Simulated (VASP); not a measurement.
The system is NbTeN.

```
Nb Te N
1.0
     3.58427    0.00000    0.00000
     0.00000    3.58427    0.00000
     0.00000    0.00000    9.54610
Nb Te N
2 2 2
Direct
  0.50000 0.00000 0.11438
  0.00000 0.50000 0.88562
  0.50000 0.00000 0.69863
  0.00000 0.50000 0.30137
  0.50000 0.50000 0.00000
  0.00000 0.00000 0.00000
```

Base run:

* Program: VASP 6.6.1
* Functional: BLYP
* Potentials or basis: VASP PAW PBE potentials, release 64 (Nb_sv, Te, N)
* Cutoff: 600 eV
* k mesh: 4 × 4 × 2, shifted
* Occupations: gaussian, width 0.01 eV
* Spin: no spin polarisation

Its results: band gap on the k mesh 0.19 eV (least direct gap 0.41 eV); pressure 4.2 GPa; largest force 0.361 eV/Å.

Question: After a change of settings the same cell gave: band gap on the k mesh 0.19 eV (least direct gap 0.44 eV); pressure 0.6 GPa; largest force 0.151 eV/Å. Which change was it?
A. functional from BLYP to LDA; potentials or basis from VASP PAW PBE potentials, release 64 (Nb_sv, Te, N) to VASP PAW LDA potentials, release 64 (Nb_sv, Te, N)
B. functional from BLYP to r2SCAN; cutoff from 600 eV to 660 eV
C. functional from BLYP to RPBE

Answer: C.

Caveats: semilocal functionals underestimate gaps, and a narrow one can read as zero; the PAW data sets were made with another functional, which shifts forces and pressure a little; spin-orbit coupling is left out, which moves the levels of the heavy elements; a shifted mesh leaves out Γ, where band edges can lie; this functional lacks dispersion, which binds layers or chains, so the pressure and a relaxed spacing across them are unreliable; the cell stands under pressure (at least some runs).

Wall times with 6 atoms in the input: RPBE single point, 36 s; LDA single point, 37 s; BLYP single point, 98 s; r2SCAN single point, 1.9 min. They ran on one MPI rank of Intel Xeon (Emerald Rapids). Launch command: `mpirun -np 1 vasp_std > vasp.out`. This isn't a like-for-like benchmark. The hosts were shared, so the times are rough.
